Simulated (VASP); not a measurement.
# Pd (P6/mmm) in VASP: further runs, part 2 of 2

VASP 6.6.1.

## Step 3: Single point, PBEsol

INCAR reads:

```
PREC = Accurate
ENCUT = 500
EDIFF = 1E-6
ISMEAR = -1
SIGMA = 0.05
LREAL = F
LASPH = T
NELM = 120
ALGO = Normal
ISIF = 2
LWAVE = F
LCHARG = T
GGA = PS
LELF = T
LVHAR = T
NBANDS = 11
GGA_COMPAT = F
```

KPOINTS reads:

```
regular mesh
0
Gamma
  19 19 17
```

POSCAR reads:

```
Pd
1.0
    2.3359911453      0.0000000000      0.0000000000
   -1.1679955727      2.0230276749      0.0000000000
    0.0000000000      0.0000000000      2.2509445109
Pd
1
Direct
    0.0000000000      0.0000000000      0.0000000000
```

Potentials or basis: VASP PAW PBE potentials, release 64 (Pd).

The run is started by

```bash
$ cat potpaw_PBE.64/Pd/POTCAR > POTCAR
$ mpirun -np 1 vasp_std > vasp.out
```

OUTCAR:

```text
PREC = Accurate
   ENCUT = 500
   EDIFF = 1E-6
   ISMEAR = -1
   LREAL = F
   LASPH = T
   NELM = 120
   ISIF = 2
   GGA = PS

 ion  position               nearest neighbor table
   1  0.000  0.000  0.000-

  LATTYP: Found a hexagonal cell.
 ALAT       =     2.3359911453
 C/A-ratio  =     0.9635929123

  Lattice vectors:

 A1 = (   2.3359911453,   0.0000000000,   0.0000000000)
 A2 = (  -1.1679955727,   2.0230276749,   0.0000000000)
 A3 = (   0.0000000000,   0.0000000000,   2.2509445109)

Analysis of symmetry for initial positions (statically):
=====================================================================
 Subroutine PRICEL returns:
 Original cell was already a primitive cell.

 Routine SETGRP: Setting up the symmetry group for a
 hexagonal supercell.

 Subroutine GETGRP returns: Found 24 space group operations
 (whereof 24 operations were pure point group operations)
 out of a pool of 24 trial point group operations.

The static configuration has the point symmetry D_6h.

Analysis of symmetry for dynamics (positions and initial velocities):
=====================================================================
 Subroutine PRICEL returns:
 Original cell was already a primitive cell.

 Routine SETGRP: Setting up the symmetry group for a
 hexagonal supercell.

 Subroutine GETGRP returns: Found 24 space group operations
 (whereof 24 operations were pure point group operations)
 out of a pool of 24 trial point group operations.

The dynamic configuration has the point symmetry D_6h.

 Subroutine INISYM returns: Found 24 space group operations
 (whereof 24 operations are pure point group operations),
 and found     1 'primitive' translations

----------------------------------------------------------------------------------------

                                     Primitive cell

  volume of cell :      10.6375

  direct lattice vectors                    reciprocal lattice vectors
     2.335991145  0.000000000  0.000000000     0.428083814  0.247154306  0.000000000
    -1.167995573  2.023027675  0.000000000     0.000000000  0.494308611  0.000000000
     0.000000000  0.000000000  2.250944511     0.000000000  0.000000000  0.444257953

  length of vectors
     2.335991145  2.335991145  2.250944511     0.494308611  0.494308611  0.444257953

  position of ions in fractional coordinates (direct lattice)
     0.000000000  0.000000000  0.000000000

  ion indices of the primitive-cell ions
   primitive index   ion index
                 1           1

----------------------------------------------------------------------------------------

 KPOINTS: regular mesh

Automatic generation of k-mesh.
 Grid dimensions read from file:
 generate k-points for:   19   19   17

 Generating k-lattice:

  Cartesian coordinates                     Fractional coordinates (reciprocal lattice)
     0.022530727  0.013008121  0.000000000     0.052631579 -0.000000000  0.000000000
     0.000000000  0.026016243  0.000000000     0.000000000  0.052631579  0.000000000
     0.000000000  0.000000000  0.026132821     0.000000000  0.000000000  0.058823529

  Length of vectors
     0.026016243  0.026016243  0.026132821

  Shift w.r.t. Gamma in fractional coordinates (k-lattice)
     0.000000000  0.000000000  0.000000000

 Subroutine IBZKPT returns following result:
 ===========================================

 Found    360 irreducible k-points:

 Following reciprocal coordinates:
            Coordinates               Weight
  0.000000  0.000000  0.000000      1.000000
  0.052632 -0.000000  0.000000      6.000000
  0.105263 -0.000000  0.000000      6.000000
  0.157895  0.000000  0.000000      6.000000
  0.210526  0.000000  0.000000      6.000000
  0.263158 -0.000000  0.000000      6.000000
[... 16 lines left out ...]
  0.263158  0.105263  0.000000     12.000000
  0.315789  0.105263  0.000000     12.000000
 [... further k-points ...]
   k-points           NKPTS =    360   k-points in BZ     NKDIM =    360   number of bands    NBANDS=     11
   number of dos      NEDOS =    301   number of ions     NIONS =      1
   total plane-waves  NPLWV =   5184
   dimension x,y,z NGX =    18 NGY =   18 NGZ =   16
   dimension x,y,z NGXF=    36 NGYF=   36 NGZF=   32
   ions per type =               1
   NGX,Y,Z   is equivalent  to a cutoff of  12.81, 12.81, 11.82 a.u.
   NGXF,Y,Z  is equivalent  to a cutoff of  25.62, 25.62, 23.63 a.u.
 SYSTEM =  unknown system
   PREC   = accura    normal or accurate (medium, high low for compatibility)
   ISTART =      0    job   : 0-new  1-cont  2-samecut
   ICHARG =      2    charge: 1-file 2-atom 10-const
   ISPIN  =      1    spin polarized calculation?
   LNONCOLLINEAR =      F non collinear calculations
   LSORBIT =      F    spin-orbit coupling
   LASPH  =      T    aspherical Exc in radial PAW
   ENCUT  =  500.0 eV  36.75 Ry    6.06 a.u.   4.26  4.26  4.10*2*pi/ulx,y,z
   NELM   =    120;   NELMIN=  2; NELMDL= -5     # of ELM steps
   EDIFF  = 0.1E-05   stopping-criterion for ELM
   LREAL  =      F    real-space projection
   EDIFFG = 0.1E-04   stopping-criterion for IOM
   NSW    =      0    number of steps for IOM
   IBRION =     -1    ionic relax: 0-MD 1-quasi-New 2-CG
   NFREE  =      0    steps in history (QN), initial steepest desc. (CG)
   ISIF   =      2    stress and relaxation
   ISYM   =      2    0-nonsym 1-usesym 2-fastsym
   POTIM  = 0.5000    time-step for ionic-motion
   TEBEG  =    0.0;   TEEND  =   0.0 temperature during run
   PSTRESS=    0.0 pullay stress
   NELECT =      10.0000    total number of electrons
   NUPDOWN=      -1.0000    fix difference up-down
   EMIN   =  10.00;   EMAX   =-10.00  energy-range for DOS
   EFERMI =   0.00;   METHOD = LEGACY
   ISMEAR =    -1;   SIGMA  =   0.05  broadening in eV -4-tet -1-fermi 0-gaus
   EFERMI_NEDOS =   21; number of points for ismear=-14 and -15
   IALGO  =     38    algorithm
   IMIX   =      4    mixing-type and parameters
     AMIX     =   0.40;   BMIX     =  1.00
     AMIX_MAG =   1.60;   BMIX_MAG =  1.00
  volume/ion in A,a.u.               =      10.64        71.79
  Fermi-wavevector in a.u.,A,eV,Ry     =   1.603721  3.030594 34.993123  2.571922
  Thomas-Fermi vector in A             =   2.700339
   LORBIT       =      0    0 simple, 1 ext, 2 COOP (PROOUT), +10 PAW based schemes
   GGA     = PS    functional components
   LHFCALC =     F    Hartree Fock is set to
   AEXX    =    0.0000 exact exchange contribution
   IVDW    =     0    specifies the selected vdW correction
   LEPSILON=     F    determine dielectric tensor
   LRPA    =     F    only Hartree local field effects (RPA)
 non-spin polarized calculation
  energy-cutoff  :      500.00
  volume of cell :       10.64
 maximum number of plane-waves:       284
 NGX is ok and might be reduce to    18

 number of electron      10.0000000 magnetization

 number of electron       9.9999997 magnetization

 Free energy of the ion-electron system (eV)
  ---------------------------------------------------
  ext. energy  EPLUGINS =         0.00000000
  ---------------------------------------------------
  free energy    TOTEN  =        -3.66805390 eV

  energy without entropy =       -3.66171641  energy(sigma->0) =       -3.66488516

 E-fermi :  16.5218     XC(G=0): -15.4259

 val. band max:       16.5182160790   @ k =   0.0526   0.0526   0.0000
 cond. band min:      16.5218914822   @ k =   0.2632   0.2105   0.3529
 fundamental gap:      0.0036754032
 Fermi energy:        16.5218433621

 k-point     1 :       0.0000    0.0000    0.0000
  band No.  band energies     occupation
      1       6.3895      2.00000
      2       7.6874      2.00000
      3      11.4389      2.00000
      4      11.4389      2.00000
      5      16.8833      0.00145
      6      16.8833      0.00145
      7      33.4452      0.00000
      8      35.3929      0.00000
      9      41.0338      0.00000
     10      43.6008      0.00000
     11      43.6008      0.00000
[... 309 lines left out ...]
 k-point    24 :       0.3158    0.1053    0.0000
  band No.  band energies     occupation
      1       8.0798      2.00000
      2       9.2767      2.00000
      3      12.9821      2.00000
      4      13.8318      2.00000
      5      15.9948      1.99995
      6      17.5052      0.00000
      7      29.2401      0.00000
      8      33.4735      0.00000
      9      39.2964      0.00000
     10      41.1111      0.00000
     11      43.5945      0.00000

 [... further k-points ...]

------------------------ aborting loop because EDIFF is reached ----------------------------------------

  FORCE on cell =-STRESS in cart. coord.  units (eV):
  Direction    XX          YY          ZZ          XY          YZ          ZX
  --------------------------------------------------------------------------------------
  -------------------------------------------------------------------------------------
  Total       12.5133753     12.5133753     12.3547286     -0.0000000     -0.0000000      0.0000000
  in kB     1884.7217704   1884.7217705   1860.8269506     -0.0000000     -0.0000000      0.0000000
  external PRESSURE =    1876.7568305 kB  Pullay stress =       0.0000000 kB

 VOLUME and BASIS-vectors are now :
 -----------------------------------------------------------------------------
  energy-cutoff  :      500.00
  volume of cell :       10.64
      direct lattice vectors                 reciprocal lattice vectors
     2.335991145  0.000000000  0.000000000     0.428083814  0.247154306  0.000000000
    -1.167995573  2.023027675  0.000000000     0.000000000  0.494308611  0.000000000
     0.000000000  0.000000000  2.250944511     0.000000000  0.000000000  0.444257953

 POSITION                                       TOTAL-FORCE (eV/Angst)
 -----------------------------------------------------------------------------------
      0.00000      0.00000      0.00000         0.000000      0.000000      0.000000
 -----------------------------------------------------------------------------------
    total drift:                               -0.000000      0.000000      0.000000

  FREE ENERGIE OF THE ION-ELECTRON SYSTEM (eV)
  ---------------------------------------------------
  free  energy   TOTEN  =        -3.6680539046 eV

  energy  without entropy=       -3.6617164128  energy(sigma->0) =       -3.66488516
```

OSZICAR:

```text
N       E                     dE             d eps       ncg     rms          rms(c)
DAV:   1     0.442822707349E+02    0.44282E+02   -0.52557E+03  7984   0.866E+02
DAV:   2    -0.356859720804E+01   -0.47851E+02   -0.46367E+02  8772   0.194E+02
DAV:   3    -0.402651413970E+01   -0.45792E+00   -0.45661E+00 10085   0.207E+01
DAV:   4    -0.402784710005E+01   -0.13330E-02   -0.13328E-02  9852   0.108E+00
DAV:   5    -0.402785564751E+01   -0.85475E-05   -0.85486E-05 10250   0.799E-02    0.221E+01
DAV:   6    -0.375146919288E+01    0.27639E+00   -0.41436E-01  9911   0.566E+00    0.121E+01
DAV:   7    -0.367371978107E+01    0.77749E-01   -0.94090E-02  9638   0.243E+00    0.256E+00
DAV:   8    -0.366804853500E+01    0.56712E-02   -0.99053E-03  9315   0.105E+00    0.129E-01
DAV:   9    -0.366804582501E+01    0.27100E-05   -0.48039E-05  9868   0.690E-02    0.209E-02
DAV:  10    -0.366805428776E+01   -0.84628E-05   -0.34563E-06 10627   0.141E-02    0.379E-03
DAV:  11    -0.366805390459E+01    0.38318E-06   -0.14024E-07  6486   0.350E-03
   1 F= -.36680539E+01 E0= -.36648852E+01  d E =-.633749E-02
```

Wall time 30 s (1 thread of Intel Xeon 8259CL, shared host); peak memory 0.15 GiB.

Results:

- Free energy: -3.6681 eV
- Pressure: 187.7 GPa
- Band gap on the k mesh: zero (bands 5 and 6 overlap by 4.45 eV)

Stress tensor (GPa, compression positive):
```
188.47   0.00   0.00
  0.00 188.47   0.00
  0.00   0.00 186.08
```

Levels at points of the mesh, in eV from the Fermi level:
```csv
k point,band 1,band 2,band 3,band 4,band 5,band 6,band 7,band 8,band 9,band 10
"(0.00, 0.00, 0.00)",-10.13,-8.83,-5.08,-5.08,0.36,0.36,16.92,18.87,24.51,27.08
```

Caveat: the cell stands under pressure; the PAW data sets were made with another functional, which shifts forces and pressure a little.
